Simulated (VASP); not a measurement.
# Al2Cu in VASP: further runs

The runs below take Al2Cu through single point, relaxation of the atoms, with PBE+D3(BJ).

All numbers are computed with VASP 6.6.1; they aren't measurements. Logs are shortened: lines on timing, memory, paths and dates and some standing lists are left out, and cuts for length are marked.

## Step 1: The cell of the first run

The cell holds a slab with vacuum, 12 atoms: a = 5.743 Å, b = 5.702 Å, c = 16.307 Å, α = 90.00°, β = 90.00°, γ = 90.00°.

## Step 2: Single point, PBE+D3(BJ)

INCAR reads:

```
ALGO = Normal
EDIFF = 1E-7
ENCUT = 520
GGA = PE
ISIF = 2
ISMEAR = -1
IVDW = 12
LASPH = True
LCHARG = False
LREAL = False
LWAVE = False
NBANDS = 46
NELM = 80
PREC = Accurate
SIGMA = 0.1
```

KPOINTS reads:

```
k-points
0
Gamma
  2 2 1
```

POSCAR reads:

```
Al2Cu
1.0
    5.7426620000      0.0000000000      0.0000000000
    0.0000000000      5.7021880000      0.0000000000
    0.0000000000      0.0000000000     16.3069960000
Al Cu
8 4
Direct
    0.7500000000      0.7500000000      0.1434357221
    0.2500000000      0.7500000000      0.1434357221
    0.2500000000      0.2500000000      0.1434357221
    0.7500000000      0.2500000000      0.1434357221
    0.2500000000      0.7500000000      0.3331826621
    0.7500000000      0.7500000000      0.3331826621
    0.7500000000      0.2500000000      0.3331826621
    0.2500000000      0.2500000000      0.3331826621
    0.0000000000      0.5000000000      0.0613234000
    0.5000000000      0.0000000000      0.0613234000
    0.5000000000      0.5000000000      0.2384303168
    0.0000000000      0.0000000000      0.2384303168
```

Potentials or basis: VASP PAW PBE potentials, release 64 (Al, Cu).

The run is started by

```
$ cat potpaw_PBE.64/Al/POTCAR potpaw_PBE.64/Cu/POTCAR > POTCAR
$ mpirun -np 1 vasp_std > vasp.out
```

OUTCAR:

```text
EDIFF = 1E-7
   ENCUT = 520
   GGA = PE
   ISIF = 2
   ISMEAR = -1
   IVDW = 12
   LASPH = True
   LREAL = False
   NELM = 80
   PREC = Accurate
 IVDW          = 12

 ion  position               nearest neighbor table
   1  0.750  0.750  0.143-   9 2.43  10 2.43  11 2.55  12 2.55   4 2.85   4 2.85   2 2.87   2 2.87
                             6 3.09
   2  0.250  0.750  0.143-   9 2.43  10 2.43  11 2.55  12 2.55   3 2.85   3 2.85   1 2.87   1 2.87
                             5 3.09
   3  0.250  0.250  0.143-   9 2.43  10 2.43  11 2.55  12 2.55   2 2.85   2 2.85   4 2.87   4 2.87
                             8 3.09
   4  0.750  0.250  0.143-   9 2.43  10 2.43  11 2.55  12 2.55   1 2.85   1 2.85   3 2.87   3 2.87
                             7 3.09
   5  0.250  0.750  0.333-  11 2.55  12 2.55   8 2.85   8 2.85   6 2.87   6 2.87   2 3.09
   6  0.750  0.750  0.333-  11 2.55  12 2.55   7 2.85   7 2.85   5 2.87   5 2.87   1 3.09
   7  0.750  0.250  0.333-  11 2.55  12 2.55   6 2.85   6 2.85   8 2.87   8 2.87   4 3.09
   8  0.250  0.250  0.333-  11 2.55  12 2.55   5 2.85   5 2.85   7 2.87   7 2.87   3 3.09
   9  0.000  0.500  0.061-   1 2.43   2 2.43   3 2.43   4 2.43
  10  0.500  0.000  0.061-   1 2.43   2 2.43   3 2.43   4 2.43
  11  0.500  0.500  0.238-   5 2.55   6 2.55   7 2.55   8 2.55   1 2.55   2 2.55   3 2.55   4 2.55

  12  0.000  0.000  0.238-   5 2.55   6 2.55   7 2.55   8 2.55   1 2.55   2 2.55   3 2.55   4 2.55

  LATTYP: Found a simple orthorhombic cell.
 ALAT       =     5.7021880000
 B/A-ratio  =     1.0070979771
 C/A-ratio  =     2.8597787376

  Lattice vectors:

 A1 = (   0.0000000000,  -5.7021880000,   0.0000000000)
 A2 = (   5.7426620000,   0.0000000000,   0.0000000000)
 A3 = (   0.0000000000,   0.0000000000,  16.3069960000)

Analysis of symmetry for initial positions (statically):
=====================================================================
 Subroutine PRICEL returns following result:

  LATTYP: Found a base centered orthorhombic cell.
 ALAT       =     5.7021880000
 B/A-ratio  =     1.0070979771
 C/A-ratio  =     2.8597787376

  Lattice vectors:

 A1 = (  -2.8713310000,  -2.8510940000,   0.0000000000)
 A2 = (   2.8713310000,  -2.8510940000,   0.0000000000)
 A3 = (   0.0000000000,   0.0000000000,  16.3069960000)

   2 primitive cells build up your supercell.

 Routine SETGRP: Setting up the symmetry group for a
 simple orthorhombic supercell.

 Subroutine GETGRP returns: Found  4 space group operations
 (whereof  4 operations were pure point group operations)
 out of a pool of  8 trial point group operations.

The static configuration has the point symmetry C_2v.

Analysis of symmetry for dynamics (positions and initial velocities):
=====================================================================
 Subroutine PRICEL returns following result:

  LATTYP: Found a base centered orthorhombic cell.
 ALAT       =     5.7021880000
 B/A-ratio  =     1.0070979771
 C/A-ratio  =     2.8597787376

  Lattice vectors:

 A1 = (  -2.8713310000,  -2.8510940000,   0.0000000000)
 A2 = (   2.8713310000,  -2.8510940000,   0.0000000000)
 A3 = (   0.0000000000,   0.0000000000,  16.3069960000)

   2 primitive cells build up your supercell.

 Routine SETGRP: Setting up the symmetry group for a
 simple orthorhombic supercell.

 Subroutine GETGRP returns: Found  4 space group operations
 (whereof  4 operations were pure point group operations)
 out of a pool of  8 trial point group operations.

The dynamic configuration has the point symmetry C_2v.

 Subroutine INISYM returns: Found  4 space group operations
 (whereof  4 operations are pure point group operations),
 and found     2 'primitive' translations

----------------------------------------------------------------------------------------

                                     Primitive cell

  volume of cell :     266.9923

  direct lattice vectors                    reciprocal lattice vectors
    -2.871331000 -2.851094000  0.000000000    -0.174135270 -0.175371279  0.000000000
     2.871331000 -2.851094000  0.000000000     0.174135270 -0.175371279  0.000000000
     0.000000000  0.000000000 16.306996000     0.000000000  0.000000000  0.061323373

  length of vectors
     4.046390825  4.046390825 16.306996000     0.247139996  0.247139996  0.061323373

  position of ions in fractional coordinates (direct lattice)
     0.500000000  1.000000000  0.143435722
     0.000000000  0.500000000  0.143435722
     0.000000000  0.500000000  0.333182662
     0.500000000  1.000000000  0.333182662
     0.500000000  0.500000000  0.061323400
     0.000000000  1.000000000  0.238430317

  ion indices of the primitive-cell ions
   primitive index   ion index
                 1           1
                 2           2
                 3           5
                 4           6
                 5           9
                 6          11

----------------------------------------------------------------------------------------

 KPOINTS: k-points

Automatic generation of k-mesh.
 Grid dimensions read from file:
 generate k-points for:    2    2    1

 Generating k-lattice:

  Cartesian coordinates                     Fractional coordinates (reciprocal lattice)
     0.087067635  0.000000000  0.000000000     0.500000000  0.000000000  0.000000000
     0.000000000  0.087685639  0.000000000     0.000000000  0.500000000  0.000000000
     0.000000000  0.000000000  0.061323373     0.000000000  0.000000000  1.000000000

  Length of vectors
     0.087067635  0.087685639  0.061323373

  Shift w.r.t. Gamma in fractional coordinates (k-lattice)
     0.000000000  0.000000000  0.000000000

 Subroutine IBZKPT returns following result:
 ===========================================

 Found      4 irreducible k-points:

 Following reciprocal coordinates:
            Coordinates               Weight
  0.000000  0.000000  0.000000      1.000000
  0.500000  0.000000  0.000000      1.000000
  0.000000  0.500000  0.000000      1.000000
  0.500000  0.500000  0.000000      1.000000
   k-points           NKPTS =      4   k-points in BZ     NKDIM =      4   number of bands    NBANDS=     46
   number of dos      NEDOS =    301   number of ions     NIONS =     12
   total plane-waves  NPLWV = 254016
   dimension x,y,z NGX =    48 NGY =   42 NGZ =  126
   dimension x,y,z NGXF=    96 NGYF=   84 NGZF=  252
   ions per type =               8   4
   NGX,Y,Z   is equivalent  to a cutoff of  13.90, 12.25, 12.85 a.u.
   NGXF,Y,Z  is equivalent  to a cutoff of  27.79, 24.49, 25.69 a.u.
 SYSTEM =  unknown system
   PREC   = accura    normal or accurate (medium, high low for compatibility)
   ISTART =      0    job   : 0-new  1-cont  2-samecut
   ICHARG =      2    charge: 1-file 2-atom 10-const
   ISPIN  =      1    spin polarized calculation?
   LNONCOLLINEAR =      F non collinear calculations
   LSORBIT =      F    spin-orbit coupling
   LASPH  =      T    aspherical Exc in radial PAW
   ENCUT  =  520.0 eV  38.22 Ry    6.18 a.u.  10.68 10.60 30.32*2*pi/ulx,y,z
   NELM   =     80;   NELMIN=  2; NELMDL= -5     # of ELM steps
   EDIFF  = 0.1E-06   stopping-criterion for ELM
   LREAL  =      F    real-space projection
   EDIFFG = 0.1E-05   stopping-criterion for IOM
   NSW    =      0    number of steps for IOM
   IBRION =     -1    ionic relax: 0-MD 1-quasi-New 2-CG
   NFREE  =      0    steps in history (QN), initial steepest desc. (CG)
   ISIF   =      2    stress and relaxation
   ISYM   =      2    0-nonsym 1-usesym 2-fastsym
   POTIM  = 0.5000    time-step for ionic-motion
   TEBEG  =    0.0;   TEEND  =   0.0 temperature during run
   PSTRESS=    0.0 pullay stress
   NELECT =      68.0000    total number of electrons
   NUPDOWN=      -1.0000    fix difference up-down
   EMIN   =  10.00;   EMAX   =-10.00  energy-range for DOS
   EFERMI =   0.00;   METHOD = LEGACY
   ISMEAR =    -1;   SIGMA  =   0.10  broadening in eV -4-tet -1-fermi 0-gaus
   EFERMI_NEDOS =   21; number of points for ismear=-14 and -15
   IALGO  =     38    algorithm
   IMIX   =      4    mixing-type and parameters
     AMIX     =   0.40;   BMIX     =  1.00
     AMIX_MAG =   1.60;   BMIX_MAG =  1.00
  volume/ion in A,a.u.               =      44.50       300.29
  Fermi-wavevector in a.u.,A,eV,Ry     =   0.823635  1.556445  9.229851  0.678375
  Thomas-Fermi vector in A             =   1.935180
   LORBIT       =      0    0 simple, 1 ext, 2 COOP (PROOUT), +10 PAW based schemes
   GGA     = PE    functional components
   LHFCALC =     F    Hartree Fock is set to
   AEXX    =    0.0000 exact exchange contribution
   IVDW    =    12    specifies the selected vdW correction
   LEPSILON=     F    determine dielectric tensor
   LRPA    =     F    only Hartree local field effects (RPA)
 non-spin polarized calculation
  energy-cutoff  :      520.00
  volume of cell :      533.98
 maximum number of plane-waves:     14414
 NGX is ok and might be reduce to    48

 number of electron      67.9999952 magnetization

 Free energy of the ion-electron system (eV)
  ---------------------------------------------------
  ext. energy  EPLUGINS =         0.00000000
  ---------------------------------------------------
  free energy    TOTEN  =       -41.90400597 eV

  energy without entropy =      -41.81636768  energy(sigma->0) =      -41.86018683

 E-fermi :   0.3085     XC(G=0):  -4.9541

 val. band max:        0.1433213750   @ k =   0.0000   0.0000   0.0000
 cond. band min:       0.5881066893   @ k =   0.5000   0.0000   0.0000
 fundamental gap:      0.4447853142
 Fermi energy:         0.3084710637

 k-point     1 :       0.0000    0.0000    0.0000
  band No.  band energies     occupation
      1      -9.3799      2.00000
      2      -7.4844      2.00000
      3      -5.4813      2.00000
      4      -5.4053      2.00000
      5      -5.3024      2.00000
      6      -4.9911      2.00000
[... 38 lines left out ...]
     45       3.1826      0.00000
     46       4.0150      0.00000
[... 106 lines left out ...]
      6      -5.6893      2.00000
[... 38 lines left out ...]
     45       3.2183      0.00000
     46       3.2183      0.00000

------------------------ aborting loop because EDIFF is reached ----------------------------------------

 Edisp (eV)   -2.73984

 E8    (eV) :    -1.2703

  FORCE on cell =-STRESS in cart. coord.  units (eV):
  Direction    XX          YY          ZZ          XY          YZ          ZX
  --------------------------------------------------------------------------------------
  -------------------------------------------------------------------------------------
  Total      -8.15990    -7.19091    -0.25873     0.00000     0.00000     0.00000
  in kB     -24.48311   -21.57574    -0.77629     0.00000     0.00000     0.00000
  external pressure =      -15.61 kB  Pullay stress =        0.00 kB

 VOLUME and BASIS-vectors are now :
 -----------------------------------------------------------------------------
  energy-cutoff  :      520.00
  volume of cell :      533.98
      direct lattice vectors                 reciprocal lattice vectors
     5.742662000  0.000000000  0.000000000     0.174135270  0.000000000  0.000000000
     0.000000000  5.702188000  0.000000000     0.000000000  0.175371279  0.000000000
     0.000000000  0.000000000 16.306996000     0.000000000  0.000000000  0.061323373

 POSITION                                       TOTAL-FORCE (eV/Angst)
 -----------------------------------------------------------------------------------
      4.30700      4.27664      2.33901        -0.000000      0.000000      0.009431
      1.43567      4.27664      2.33901        -0.000000      0.000000      0.009431
      1.43567      1.42555      2.33901        -0.000000      0.000000      0.009431
      4.30700      1.42555      2.33901         0.000000      0.000000      0.009431
      1.43567      4.27664      5.43321         0.000000      0.000000     -0.012872
      4.30700      4.27664      5.43321        -0.000000      0.000000     -0.012872
      4.30700      1.42555      5.43321        -0.000000      0.000000     -0.012872
      1.43567      1.42555      5.43321         0.000000      0.000000     -0.012872
      0.00000      2.85109      1.00000         0.000000     -0.000000      0.003336
      2.87133      0.00000      1.00000         0.000000     -0.000000      0.003336
      2.87133      2.85109      3.88808         0.000000     -0.000000      0.003546
      0.00000      0.00000      3.88808         0.000000      0.000000      0.003546
 -----------------------------------------------------------------------------------
    total drift:                                0.000000      0.000000      0.000365

  FREE ENERGIE OF THE ION-ELECTRON SYSTEM (eV)
  ---------------------------------------------------
  free  energy   TOTEN  =       -44.6438461760 eV

  energy  without entropy=      -44.5562078814  energy(sigma->0) =      -44.60002703
```

Wall time 2.3 min (1 thread of AMD EPYC 9R45 (Zen 5), shared host); peak memory 0.51 GiB.

What came out:

```
Free energy                : -44.6438 eV
Largest force              : 0.013 eV/Å
Band gap on the k mesh     : zero (bands 34 and 35 overlap by 0.63 eV)
Dispersion energy per atom : -0.228 eV
```

Forces on the atoms (eV/Å):
```
Al   0.000  0.000  0.009
Al   0.000  0.000  0.009
Al   0.000  0.000  0.009
Al   0.000  0.000  0.009
Al   0.000  0.000 -0.013
Al   0.000  0.000 -0.013
Al   0.000  0.000 -0.013
Al   0.000  0.000 -0.013
Cu   0.000  0.000  0.003
Cu   0.000  0.000  0.003
Cu   0.000  0.000  0.004
Cu   0.000  0.000  0.004
```

Caveat: the k points lie up to 0.55 Å⁻¹ apart, too coarse for converged energies and pressures of a metal; there is no dipole correction, which matters where the two faces differ.

(Part 1 of 2 ends here.)

The gap in the log of VASP goes by the Fermi energy; the results here count the filled bands.